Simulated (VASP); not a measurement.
The system is NaF.

```xyz
2
Lattice="0.0000 2.4553 2.6561 2.4553 0.0000 2.6561 2.4553 2.4553 0.0000" Properties=species:S:1:pos:R:3 pbc="T T T"
Na    0.0000    0.0000    0.0000
F     1.2277    1.2277    1.3281
```

This cell differs from its parent crystal: epitaxial xy strain -3.0%.

Base run:

- Program: VASP 6.6.1
- Functional: HSE06
- Potentials or basis: VASP PAW PBE potentials, release 64 (Na_pv, F)
- Cutoff: 520 eV
- k mesh: 6 × 6 × 6
- Occupations: gaussian, width 0.01 eV
- Spin: no spin polarisation

Its results: band gap on the k mesh 7.64 eV (least direct gap 7.65 eV); pressure 1.3 GPa.

The run is repeated on the same cell with these changes: functional from HSE06 to PBE; cutoff from 520 eV to 600 eV; further incar settings from ALGO = Normal; EDIFF = 1e-07; NBANDS = 14 to ALGO = Normal; EDIFF = 1e-06; NBANDS = 14. What comes out?

Band gap on the k mesh 5.61 eV (least direct gap 5.62 eV); pressure 2.3 GPa.

Caveats: the structure was generated, so it needn't be the stable form of NaF; the PAW data sets were made with another functional, which shifts forces and pressure a little (at least some runs).

A k mesh can miss the band edges.

Wall-clock times with 2 atoms in the input: PBE single point, 30 s on one MPI rank of Intel Xeon 8259CL; HSE06 single point, 87 min on one MPI rank of AMD EPYC 7R43 (Zen 3). Launch command: `mpirun -np 1 vasp_std > vasp.out`. The times give a sense of scale, and aren't a controlled comparison. The hosts were shared with other jobs, which can slow a run.
